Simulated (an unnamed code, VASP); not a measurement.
**Two plane-wave programs on HfPdSe3**

```xyz
5
Lattice="5.1435 0.0000 0.0000 0.0000 5.1435 0.0000 0.0000 0.0000 5.1435" Properties=species:S:1:pos:R:3 pbc="T T T"
Hf    0.0000    0.0000    0.0000
Pd    2.5717    2.5717    2.5717
Se    2.5717    0.0000    0.0000
Se    0.0000    2.5717    0.0000
Se    0.0000    0.0000    2.5717
```

Alike in both runs: task relaxation of cell and atoms; functional PBE; k mesh 8 × 8 × 8; occupations gaussian, width 0.1 eV; collinear spin.

|  | VASP | unnamed code |
| --- | --- | --- |
| version | VASP 6.6.1 | unnamed code |
| potentials or method | VASP PAW PBE potentials, release 64 (Hf_pv, Pd, Se) | scalar-relativistic, plane waves, PAW |
| plane-wave cutoff (eV) | 500 | 420 |
| valence electrons in the cell | 38 | 92 |

VASP gave:

* gap on the k mesh at the Fermi level, each at its own relaxed structure (eV): none
* net moment per atom (μB): 0.16
* relaxed volume (Å³/atom): 27.13
* relaxed length of the cell vector where the two differ most in proportion (Å): 5.138

Q: What did the unnamed code give for the same quantities?

A: gap on the k mesh at the Fermi level, each at its own relaxed structure (eV): none; net moment per atom (μB): 0.16; relaxed volume (Å³/atom): 27.21; relaxed length of the cell vector where the two differ most in proportion (Å): 5.143.

A gap of «none» marks a metal or a gap that the smearing closes. VASP's potentials hold 38 valence electrons a cell and the unnamed code's 92, so a difference there can come from the potentials and not from the codes.

Spin-orbit coupling is off throughout.

Time and hardware:

|  | VASP | unnamed code |
| --- | --- | --- |
| wall time | not given | 35 s |
| run on | 1 core | 1 thread |
| processor | virtual AMD Turin | AMD EPYC 9R45 (Zen 5) |
| launch command | `mpirun -np 1 vasp_std > vasp.out` | `dft run input.yaml --threads 1 --pin off --max-ram 2048MiB --backend cpu --events-out ev --progress --plain --runs-dir out` |

Each run was timed once on a shared host, so it is rough. The unnamed code's time covers its whole relaxation, of 2 steps. The unnamed code was a development build. These times show the scale of the cost.
